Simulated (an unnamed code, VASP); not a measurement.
SiTeS: VASP beside the unnamed code

```
CELL_PARAMETERS angstrom
3.53927 0.00000 0.00000
-1.76963 3.06509 0.00000
0.00000 0.00000 29.44393
ATOMIC_POSITIONS crystal
Si 0.00000 0.00000 0.31067
S 0.33333 0.66667 0.35314
Te 0.66667 0.33333 0.25319
```

Alike in both runs: task single point; functional HSE06; k mesh 6 × 6 × 1; occupations fermi-dirac, width 0.02 eV; no spin polarisation.

|  | VASP | unnamed code |
| --- | --- | --- |
| version | VASP 6.6.1 | unnamed code |
| potentials or method | VASP PAW PBE potentials, release 64 (Si, S, Te) | plane waves, PAW |
| plane-wave cutoff (eV) | 400 | 420 |
| valence electrons in the cell | 16 | 26 |

|  | VASP | unnamed code | unnamed code less VASP |
| --- | --- | --- | --- |
| rms of the force components (eV/Å) | 0.103 | 0.091 | -0.0123 |

Atom by atom the forces differ by 0.015 eV/Å (rms over components). VASP's potentials hold 16 valence electrons a cell and the unnamed code's 26, so a difference there can come from the potentials and not from the codes. The unnamed code's warnings: filled band counts differ across k points, stress exchange threshold loose, stress scf threshold loose.

Spin-orbit coupling is off throughout.

How long it took:

|  | VASP | unnamed code |
| --- | --- | --- |
| wall time | not given | 83 s |
| run on | 1 core | 4 threads |
| processor | Intel Xeon 8481C | Arm Neoverse V1 |
| launch command | `mpirun -np 1 vasp_std > vasp.out` | `dft run input.yaml --threads 4 --pin off --max-ram 4608MiB --backend cpu --events-out ev --progress --plain --runs-dir out` |

Each time is that of a single run on a host shared with other jobs, which can slow it. A run may also have computed things that aren't shown. The unnamed code was a development build.
